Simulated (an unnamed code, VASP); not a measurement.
## NbSb in VASP and in the unnamed code

INCAR

```
SYSTEM = NbSb
ALGO     = Normal         ! electronic algorithm
EDIFF    = 1E-6           ! SCF threshold, eV
EDIFFG   = -0.04          ! ionic threshold
ENCUT    = 600            ! plane-wave cutoff, eV
GGA      = PE             ! functional
IBRION   = 2              ! ionic algorithm
ISIF     = 3              ! what is computed and relaxed
ISMEAR   = 0              ! smearing method
LASPH    = .TRUE.         ! aspherical terms in the spheres
LCHARG   = .FALSE.        ! write CHGCAR
LREAL    = .FALSE.        ! projectors in reciprocal space
LWAVE    = .FALSE.        ! write WAVECAR
NELM     = 100            ! most SCF steps
NSW      = 90             ! ionic steps
PREC     = Accurate       ! precision mode
SIGMA    = 0.1            ! smearing width, eV
```

The input KPOINTS:

```
k-points
0
G
  4 4 4
  0 0 0
```

POSCAR

```
NbSb
1.0
    4.6808270900      0.0000000000      0.0000000000
    0.0000000000      4.6808270900      0.0000000000
    0.0000000000      0.0000000000      4.6433447700
Nb Sb
2 2
Direct
    0.5000000000      0.0000000000      0.8773630700
    0.0000000000      0.5000000000      0.1226369300
    0.5000000000      0.0000000000      0.3673094700
    0.0000000000      0.5000000000      0.6326905300
```

Input for the unnamed code:

```yaml
crystal:
  lattice:
    - [4.68082709, 0.0, 0.0]
    - [0.0, 4.68082709, 0.0]
    - [0.0, 0.0, 4.64334477]
  atoms:
    - { symbol: Nb, position: [0.5, 0.0, 0.87736307] }
    - { symbol: Nb, position: [0.0, 0.5, 0.12263693] }
    - { symbol: Sb, position: [0.5, 0.0, 0.36730947] }
    - { symbol: Sb, position: [0.0, 0.5, 0.63269053] }
basis:
  ecutwfc: 420
kpoints:
  mp_grid: { grid: [4, 4, 4] }
hamiltonian:
  xc: pbe
scf:
  occupations: { method: gaussian, width: 0.1 }
  lower_state_search: "off"
output:
  forces: true
  stress: true
  eigenvalues: true
relax:
  adjacent_minimum: "off"
  f_tol: 0.04
  max_steps: 70
  cell: { stress_tol: 0.4 }
```

Alike in both runs: task relaxation of cell and atoms; functional PBE; k mesh 4 × 4 × 4; occupations gaussian, width 0.1 eV; no spin polarisation.

```csv
,VASP,unnamed code
version,VASP 6.6.1,unnamed code
potentials or method,"VASP PAW PBE potentials, release 64 (Nb_sv, Sb), cutoff 600 eV","scalar-relativistic, plane waves, PAW"
valence electrons in the cell,36,56
```

|  | VASP | unnamed code | unnamed code less VASP |
| --- | --- | --- | --- |
| gap on the k mesh at the Fermi level, each at its own relaxed structure (eV) | none | none | - |
| relaxed volume (Å³/atom) | 20.85 | 20.91 | +0.065 |
| relaxed length of the cell vector where the two differ most in proportion (Å) | 6.404 | 6.416 | +0.0126 |

A gap of «none» marks a metal or a gap that the smearing closes. VASP's potentials hold 36 valence electrons a cell and the unnamed code's 56, so a difference there can come from the potentials and not from the codes.

Spin-orbit coupling is off throughout. Noted on VASP's run: the volume moved by over 15 %.

Cost of the runs:

- unnamed code: 71 s of wall time on 1 thread of an Arm Neoverse V1, started by `dft run input.yaml --threads 1 --pin off --max-ram 2048MiB --backend cpu --events-out ev --progress --plain --runs-dir out`.

Each time is that of a single run on a host shared with other jobs, which can slow it. The unnamed code's time covers its whole relaxation, of 18 steps. The unnamed code was a development build. These times show the scale of the cost.
